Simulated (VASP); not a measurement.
Wanted: the native input for a VASP 6.6.1 run.

```
Task                    : density of states
Functional              : PBE
Potentials or basis     : VASP PAW PBE potentials, release 64 (N, C, Yb)
Cutoff                  : 520 eV
k mesh                  : 7 × 7 × 4
Occupations             : fermi-dirac, width 0.1 eV
Spin                    : no spin polarisation
Dipole correction       : no
k mesh for the DOS      : 11 × 11 × 6
Occupations for the DOS : tetrahedron
Further INCAR settings  : ALGO = Normal; EDIFF = 1e-07
```

Yb2C2N:

```
CELL_PARAMETERS angstrom
1.73164 2.99929 0.00000
-1.73164 2.99929 0.00000
0.00000 0.00000 6.16687
ATOMIC_POSITIONS crystal
N 0.00000 0.00000 0.00000
C 0.33330 0.33340 0.62000
C 0.66670 0.66660 0.38000
Yb 0.33330 0.33340 0.29000
Yb 0.66670 0.66660 0.71000
```

One way to write it, as run:

POSCAR

```
Yb2C2N
1.0
    1.7316418400      2.9992904100      0.0000000000
   -1.7316418400      2.9992904100      0.0000000000
    0.0000000000      0.0000000000      6.1668737800
N C Yb
1 2 2
Direct
    0.0000000000      0.0000000000      0.0000000000
    0.3333000000      0.3334000000      0.6200000000
    0.6667000000      0.6666000000      0.3800000000
    0.3333000000      0.3334000000      0.2900000000
    0.6667000000      0.6666000000      0.7100000000
```

INCAR.step1

```
ALGO = Normal
EDIFF = 1E-7
ENCUT = 520
GGA = PE
ISIF = 2
ISMEAR = -1
LASPH = T
LCHARG = T
LMAXMIX = 6
LREAL = F
LWAVE = F
NBANDS = 38
NELM = 100
PREC = Accurate
SIGMA = 0.1
```

KPOINTS.step1

```
k-points
0
Gamma
  7 7 4
```

INCAR.step2

```
ALGO = Normal
EDIFF = 1E-7
ENCUT = 520
GGA = PE
ICHARG = 11
ISIF = 2
ISMEAR = -5
LASPH = T
LCHARG = F
LMAXMIX = 6
LORBIT = 10
LREAL = F
LWAVE = F
NEDOS = 1001
NELM = 100
PREC = Accurate
SIGMA = 0.1
```

KPOINTS.step2

```
k-points
0
Gamma
  11 11 6
```

Potentials or basis: VASP PAW PBE potentials, release 64 (N, C, Yb).

Launch:

```bash
$ cat potpaw_PBE.64/N/POTCAR potpaw_PBE.64/C/POTCAR potpaw_PBE.64/Yb/POTCAR > POTCAR
$ cp INCAR.step1 INCAR
$ cp KPOINTS.step1 KPOINTS
$ mpirun -np 1 vasp_std > vasp.out
$ cp INCAR.step2 INCAR
$ cp KPOINTS.step2 KPOINTS
$ mpirun -np 1 vasp_std > vasp.out
```

It gave:

- Valence electrons inside the program's atomic spheres: N 3.41; C 2.44; Yb 22.86

Caveat: spin-orbit coupling is left out, which moves the levels of the heavy elements; without U or exact exchange the f levels are misplaced, which can close gaps and shift moments and volumes.

Run time: 10 min on 1 thread of Intel(R) Xeon(R) 6975P-C (Granite Rapids) (shared host), peak memory 0.54 GiB.
